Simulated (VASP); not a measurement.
Set up this calculation in VASP 6.6.1, as the native input.

```yaml
Task: relaxation of cell and atoms
Functional: PBE
Potentials_or_basis: VASP PAW PBE potentials, release 64 (Zn, In_d, P)
Cutoff: 600 eV
k_mesh: 6 × 4 × 4
Occupations: gaussian, width 0.2 eV
Spin: no spin polarisation
Dipole_correction: no
Further_INCAR_settings: ALGO = Normal; EDIFF = 1e-06; IBRION = 2; EDIFFG = -0.025; NSW = 80; ISIF = 3
```

The structure of ZnInP lies in POSCAR:

```
ZnInP
1.0
   -2.0121857105      3.4736221868      0.0718988891
   -0.0802699836      0.0535814437      4.9723875676
    6.0511401324      3.4820416864     -0.0614836812
Zn In P
2 2 2
Direct
    0.9826646982      0.4982849341      0.3269046750
    0.5175116180      0.4985687165      0.8314673063
    0.0201492654     -0.0041930987     -0.0016300717
    0.4778168229      0.0101916313      0.4995793545
    0.4997698786      0.5106284180      0.1709991626
    1.0020877168      0.4865193988      0.6726795733
```

The input as run:

INCAR

```
PREC     = Accurate       # precision mode
ENCUT    = 600            # plane-wave cutoff, eV
EDIFF    = 1E-6           # SCF threshold, eV
ISMEAR   = 0              # smearing method
SIGMA    = 0.2            # smearing width, eV
LREAL    = F              # projectors in reciprocal space
LASPH    = T              # aspherical terms in the spheres
NELM     = 80             # most SCF steps
ALGO     = Normal         # electronic algorithm
ISIF     = 3              # what is computed and relaxed
LWAVE    = F              # write WAVECAR
LCHARG   = F              # write CHGCAR
GGA      = PE             # functional
IBRION   = 2              # ionic algorithm
NSW      = 80             # ionic steps
EDIFFG   = -0.025         # ionic threshold
```

KPOINTS

```
Automatic mesh
0
Gamma
  6 4 4
```

Potentials or basis: VASP PAW PBE potentials, release 64 (Zn, In_d, P).

Run with:

```sh
$ cat potpaw_PBE.64/Zn/POTCAR potpaw_PBE.64/In_d/POTCAR potpaw_PBE.64/P/POTCAR > POTCAR
$ mpirun -np 1 vasp_std > vasp.out
```

It gave:

```yaml
Relaxed_volume: 22.96 Å³/atom
Relaxed_cell: a = 4.028 Å, b = 4.879 Å, c = 7.009 Å, α = 89.96°, β = 90.01°, γ = 90.13°
Space_group_after_relaxing_to_0.1_Å: Pmc2_1 (No. 26)
Energy_gained_by_relaxing: 17.7 meV/atom
Ionic_steps: 18
Pressure_after_relaxing: 0.0 GPa
Largest_force_after_relaxing: 0.021 eV/Å
Band_gap_on_the_k_mesh: zero (bands 30 and 31 overlap by 1.32 eV)
```

Caveat: spin-orbit coupling is left out, which moves the levels of the heavy elements.

It took 28 min on 1 thread of Intel(R) Xeon(R) 6975P-C (Granite Rapids), with other jobs on the host, peak memory 0.48 GiB.
